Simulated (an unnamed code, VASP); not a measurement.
# SnSe: VASP beside the unnamed code

```
Sn Se
1.0
     0.00000    2.98489    2.98489
     2.98489    0.00000    2.98489
     2.98489    2.98489    0.00000
Sn Se
1 1
Direct
  0.00000 0.00000 0.00000
  0.50000 0.50000 0.50000
```

Alike in both runs: task single point; functional PBE-based screened hybrid with a share of 0.3 of exact exchange and HFSCREEN = 0.5; k mesh 4 × 4 × 4; no spin polarisation.

|  | VASP | unnamed code |
| --- | --- | --- |
| version | VASP 6.6.1 | unnamed code |
| potentials or method | VASP PAW PBE potentials, release 64 (Sn_d, Se) | plane waves |
| plane-wave cutoff (eV) | 520 | 420 |
| occupations | gaussian, width 0.01 eV | fixed |
| valence electrons in the cell | 20 | 30 |

The unnamed code gave:

```
gap on the k mesh at the Fermi level (eV) : 0.65
pressure (GPa)                            : -0.3
```

**Question.** Which values does VASP return?

**Answer.** gap on the k mesh at the Fermi level (eV): 0.64; pressure (GPa): -0.3.

VASP's potentials were made for PBE, not for PBE-based screened hybrid. VASP's potentials hold 20 valence electrons a cell and the unnamed code's 30, so a difference there can come from the potentials and not from the codes. The unnamed code's warnings: stress exchange threshold loose, stress scf threshold loose.

The k mesh is coarse, so the values compare programs but aren't converged.

Cost of the runs:

- unnamed code: 5.8 s of wall time on 4 threads (processor not recorded), started by `dft run input.yaml --threads 4 --pin off --max-ram 3686MiB --backend cpu --events-out ev --progress --plain --runs-dir out`.

Each run was timed once on a host shared with other jobs, which can slow it. A run may also have computed things that aren't shown. The unnamed code was a development build.
